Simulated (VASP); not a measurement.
# Cr (Im-3m) in VASP: single point with PBE

Aim: the single point of Cr with PBE.

All numbers are computed with VASP 6.6.1; they aren't measurements. Logs are shortened: lines on timing, memory, paths and dates and some standing lists are left out, and cuts for length are marked.

## (1) The cell of the first run

The structure is cubic, space group Im-3m (No. 229). The conventional cell has a = 2.850 Å, b = 2.850 Å, c = 2.850 Å, α = 90.00°, β = 90.00°, γ = 90.00°. Cr (site symmetry m-3m) has 14 Cr at 2.47 to 2.85 Å within 3.3 Å.

## (2) Single point, PBE

INCAR

```
ALGO = Normal
EDIFF = 1E-6
ENCUT = 520
GGA = PE
ISIF = 2
ISMEAR = -1
LASPH = True
LCHARG = True
LELF = True
LREAL = False
LVHAR = True
LWAVE = False
NBANDS = 12
NELM = 100
PREC = Accurate
SIGMA = 0.13605693000000002
```

KPOINTS

```
k-points
0
Gamma
  16 16 16
```

POSCAR

```
Cr
1.0
   -1.4251000238      1.4251000238      1.4251000238
    1.4251000238     -1.4251000238      1.4251000238
    1.4251000238      1.4251000238     -1.4251000238
Cr
1
Direct
    0.0000000000      0.0000000000      0.0000000000
```

Potentials or basis: VASP PAW PBE potentials, release 64 (Cr_pv).

On the command line:

```sh
cat potpaw_PBE.64/Cr_pv/POTCAR > POTCAR
mpirun -np 1 vasp_std > vasp.out
```

OUTCAR:

```text
EDIFF = 1E-6
   ENCUT = 520
   GGA = PE
   ISIF = 2
   ISMEAR = -1
   LASPH = True
   LREAL = False
   NELM = 100
   PREC = Accurate

 ion  position               nearest neighbor table
   1  0.000  0.000  0.000-

  LATTYP: Found a body centered cubic cell.
 ALAT       =     2.8502000476

  Lattice vectors:

 A1 = (  -1.4251000238,   1.4251000238,   1.4251000238)
 A2 = (   1.4251000238,  -1.4251000238,   1.4251000238)
 A3 = (   1.4251000238,   1.4251000238,  -1.4251000238)

Analysis of symmetry for initial positions (statically):
=====================================================================
 Subroutine PRICEL returns:
 Original cell was already a primitive cell.

 Routine SETGRP: Setting up the symmetry group for a
 body centered cubic supercell.

 Subroutine GETGRP returns: Found 48 space group operations
 (whereof 48 operations were pure point group operations)
 out of a pool of 48 trial point group operations.

The static configuration has the point symmetry O_h .

Analysis of symmetry for dynamics (positions and initial velocities):
=====================================================================
 Subroutine PRICEL returns:
 Original cell was already a primitive cell.

 Routine SETGRP: Setting up the symmetry group for a
 body centered cubic supercell.

 Subroutine GETGRP returns: Found 48 space group operations
 (whereof 48 operations were pure point group operations)
 out of a pool of 48 trial point group operations.

The dynamic configuration has the point symmetry O_h .

 Subroutine INISYM returns: Found 48 space group operations
 (whereof 48 operations are pure point group operations),
 and found     1 'primitive' translations

----------------------------------------------------------------------------------------

                                     Primitive cell

  volume of cell :      11.5770

  direct lattice vectors                    reciprocal lattice vectors
    -1.425100024  1.425100024  1.425100024     0.000000000  0.350852566  0.350852566
     1.425100024 -1.425100024  1.425100024     0.350852566  0.000000000  0.350852566
     1.425100024  1.425100024 -1.425100024     0.350852566  0.350852566  0.000000000

  length of vectors
     2.468345647  2.468345647  2.468345647     0.496180457  0.496180457  0.496180457

  position of ions in fractional coordinates (direct lattice)
     0.000000000  0.000000000  0.000000000

  ion indices of the primitive-cell ions
   primitive index   ion index
                 1           1

----------------------------------------------------------------------------------------

 KPOINTS: k-points

Automatic generation of k-mesh.
 Grid dimensions read from file:
 generate k-points for:   16   16   16

 Generating k-lattice:

  Cartesian coordinates                     Fractional coordinates (reciprocal lattice)
     0.000000000  0.021928285  0.021928285     0.062500000  0.000000000  0.000000000
     0.021928285  0.000000000  0.021928285     0.000000000  0.062500000  0.000000000
     0.021928285  0.021928285  0.000000000     0.000000000  0.000000000  0.062500000

  Length of vectors
     0.031011279  0.031011279  0.031011279

  Shift w.r.t. Gamma in fractional coordinates (k-lattice)
     0.000000000  0.000000000  0.000000000

 Subroutine IBZKPT returns following result:
 ===========================================

 Found    145 irreducible k-points:

 Following reciprocal coordinates:
            Coordinates               Weight
  0.000000  0.000000  0.000000      1.000000
  0.062500  0.000000  0.000000     12.000000
  0.125000  0.000000  0.000000     12.000000
  0.187500  0.000000  0.000000     12.000000
  0.250000  0.000000  0.000000     12.000000
  0.312500  0.000000  0.000000     12.000000
[... 16 lines left out ...]
  0.187500  0.187500  0.000000     24.000000
  0.250000  0.187500 -0.000000     48.000000
 [... further k-points ...]
   k-points           NKPTS =    145   k-points in BZ     NKDIM =    145   number of bands    NBANDS=     12
   number of dos      NEDOS =    301   number of ions     NIONS =      1
   total plane-waves  NPLWV =   5832
   dimension x,y,z NGX =    18 NGY =   18 NGZ =   18
   dimension x,y,z NGXF=    36 NGYF=   36 NGZF=   36
   ions per type =               1
   NGX,Y,Z   is equivalent  to a cutoff of  12.12, 12.12, 12.12 a.u.
   NGXF,Y,Z  is equivalent  to a cutoff of  24.25, 24.25, 24.25 a.u.
 SYSTEM =  unknown system
   PREC   = accura    normal or accurate (medium, high low for compatibility)
   ISTART =      0    job   : 0-new  1-cont  2-samecut
   ICHARG =      2    charge: 1-file 2-atom 10-const
   ISPIN  =      1    spin polarized calculation?
   LNONCOLLINEAR =      F non collinear calculations
   LSORBIT =      F    spin-orbit coupling
   LASPH  =      T    aspherical Exc in radial PAW
   ENCUT  =  520.0 eV  38.22 Ry    6.18 a.u.   4.59  4.59  4.59*2*pi/ulx,y,z
   NELM   =    100;   NELMIN=  2; NELMDL= -5     # of ELM steps
   EDIFF  = 0.1E-05   stopping-criterion for ELM
   LREAL  =      F    real-space projection
   EDIFFG = 0.1E-04   stopping-criterion for IOM
   NSW    =      0    number of steps for IOM
   IBRION =     -1    ionic relax: 0-MD 1-quasi-New 2-CG
   NFREE  =      0    steps in history (QN), initial steepest desc. (CG)
   ISIF   =      2    stress and relaxation
   ISYM   =      2    0-nonsym 1-usesym 2-fastsym
   POTIM  = 0.5000    time-step for ionic-motion
   TEBEG  =    0.0;   TEEND  =   0.0 temperature during run
   PSTRESS=    0.0 pullay stress
   NELECT =      12.0000    total number of electrons
   NUPDOWN=      -1.0000    fix difference up-down
   EMIN   =  10.00;   EMAX   =-10.00  energy-range for DOS
   EFERMI =   0.00;   METHOD = LEGACY
   ISMEAR =    -1;   SIGMA  =   0.14  broadening in eV -4-tet -1-fermi 0-gaus
   EFERMI_NEDOS =   21; number of points for ismear=-14 and -15
   IALGO  =     38    algorithm
   IMIX   =      4    mixing-type and parameters
     AMIX     =   0.40;   BMIX     =  1.00
     AMIX_MAG =   1.60;   BMIX_MAG =  1.00
  volume/ion in A,a.u.               =      11.58        78.13
  Fermi-wavevector in a.u.,A,eV,Ry     =   1.656799  3.130897 37.347773  2.744984
  Thomas-Fermi vector in A             =   2.744662
   LORBIT       =      0    0 simple, 1 ext, 2 COOP (PROOUT), +10 PAW based schemes
   GGA     = PE    functional components
   LHFCALC =     F    Hartree Fock is set to
   AEXX    =    0.0000 exact exchange contribution
   IVDW    =     0    specifies the selected vdW correction
   LEPSILON=     F    determine dielectric tensor
   LRPA    =     F    only Hartree local field effects (RPA)
 non-spin polarized calculation
  energy-cutoff  :      520.00
  volume of cell :       11.58
 maximum number of plane-waves:       327
   NGX =  9   NGY =  9   NGZ =  9

 number of electron      11.9999992 magnetization

 Free energy of the ion-electron system (eV)
  ---------------------------------------------------
  ext. energy  EPLUGINS =         0.00000000
  ---------------------------------------------------
  free energy    TOTEN  =        -9.53879258 eV

  energy without entropy =       -9.49286333  energy(sigma->0) =       -9.51582796

 E-fermi :  10.9125     XC(G=0): -13.6599

 val. band max:       10.9096350767   @ k =  -0.2500   0.3125   0.1250
 cond. band min:      10.9140824785   @ k =  -0.1875   0.1875   0.1250
 fundamental gap:      0.0044474018
 Fermi energy:        10.9125106976

 k-point     1 :       0.0000    0.0000    0.0000
  band No.  band energies     occupation
      1     -31.7809      2.00000
      2     -31.7809      2.00000
      3     -31.7809      2.00000
      4       3.0918      2.00000
      5      10.0380      1.99677
      6      10.0380      1.99677
      7      10.0380      1.99677
      8      12.0863      0.00036
      9      12.0863      0.00036
     10      18.0573      0.00000
     11      33.2244      0.00000
     12      33.2244      0.00000

 k-point     2 :       0.0625    0.0000    0.0000
  band No.  band energies     occupation
      1     -31.8171      2.00000
      2     -31.7920      2.00000
      3     -31.7811      2.00000
      4       3.2631      2.00000
      5       9.9718      1.99801
      6      10.0269      1.99702
      7      10.1538      1.99245
      8      12.0121      0.00062
      9      12.0909      0.00035
     10      18.0573      0.00000
     11      32.8194      0.00000
     12      33.1738      0.00000

 k-point     3 :       0.1250    0.0000    0.0000
  band No.  band energies     occupation
      1     -31.9195      2.00000
      2     -31.8235      2.00000
      3     -31.7818      2.00000
      4       3.7586      2.00000
      5       9.7870      1.99949
      6       9.9710      1.99803
      7      10.4916      1.91323
      8      11.8507      0.00202
      9      12.1075      0.00031
     10      18.0572      0.00000
     11      31.6732      0.00000
     12      32.8633      0.00000
[... 286 lines left out ...]
 k-point    23 :       0.1875    0.1875    0.0000
  band No.  band energies     occupation
      1     -32.3994      2.00000
      2     -31.9940      2.00000
      3     -31.8454      2.00000
      4       6.5942      2.00000
      5       8.9551      2.00000
      6       9.2267      1.99999
      7      11.6152      0.01137
      8      12.4281      0.00003
      9      13.1143      0.00000
     10      18.0562      0.00000
     11      26.6330      0.00000
     12      27.4701      0.00000

 k-point    24 :       0.2500    0.1875   -0.0000
  band No.  band energies     occupation
      1     -32.4909      2.00000
      2     -32.0689      2.00000
      3     -31.8571      2.00000
      4       7.1699      2.00000
      5       8.7296      2.00000
      6       9.3126      1.99998
      7      11.7444      0.00441
      8      12.5170      0.00002
      9      14.1452      0.00000
     10      18.0555      0.00000
     11      24.6414      0.00000
     12      26.2936      0.00000

 [... further k-points ...]
[... 5 lines left out ...]
  --------------------------------------------------------------------------------------
  -------------------------------------------------------------------------------------
  Total       -0.0582770     -0.0582770     -0.0582770     -0.0000000     -0.0000000      0.0000000
  in kB       -8.0651359     -8.0651359     -8.0651359     -0.0000000     -0.0000000      0.0000000
  external PRESSURE =      -8.0651359 kB  Pullay stress =       0.0000000 kB

 VOLUME and BASIS-vectors are now :
 -----------------------------------------------------------------------------
  energy-cutoff  :      520.00
  volume of cell :       11.58
      direct lattice vectors                 reciprocal lattice vectors
    -1.425100024  1.425100024  1.425100024     0.000000000  0.350852566  0.350852566
     1.425100024 -1.425100024  1.425100024     0.350852566  0.000000000  0.350852566
     1.425100024  1.425100024 -1.425100024     0.350852566  0.350852566  0.000000000

 POSITION                                       TOTAL-FORCE (eV/Angst)
 -----------------------------------------------------------------------------------
      0.00000      0.00000      0.00000         0.000000     -0.000000      0.000000
 -----------------------------------------------------------------------------------
    total drift:                                0.000000     -0.000000      0.000000

  FREE ENERGIE OF THE ION-ELECTRON SYSTEM (eV)
  ---------------------------------------------------
  free  energy   TOTEN  =        -9.5387925828 eV

  energy  without entropy=       -9.4928633331  energy(sigma->0) =       -9.51582796
```

It took 32 s on 1 thread of AMD EPYC 7R13, shared host; peak memory 0.1 GiB.

Results:

- Free energy: -9.5388 eV
- Pressure: -0.8 GPa
- Band gap on the k mesh: zero (band 6 reaches 13.38 eV, above the bottom of band 7 at 10.04 eV)

Levels at points of the mesh, in eV from the Fermi level:
| k point | band 4 | band 5 | band 6 | band 7 | band 8 | band 9 |
| --- | --- | --- | --- | --- | --- | --- |
| (0.00, 0.00, 0.00) | -7.82 | -0.87 | -0.87 | -0.87 | 1.17 | 1.17 |
| (0.50, 0.00, 0.00) | -4.39 | -2.42 | 1.14 | 1.17 | 1.51 | 2.86 |
| (0.50, 0.50, 0.50) | -4.27 | -4.27 | 2.47 | 2.47 | 2.47 | 7.14 |

Caveat: the run has no spin polarisation. Spin polarisation is off, so any magnetic state and its effect on volume and gap are missing.
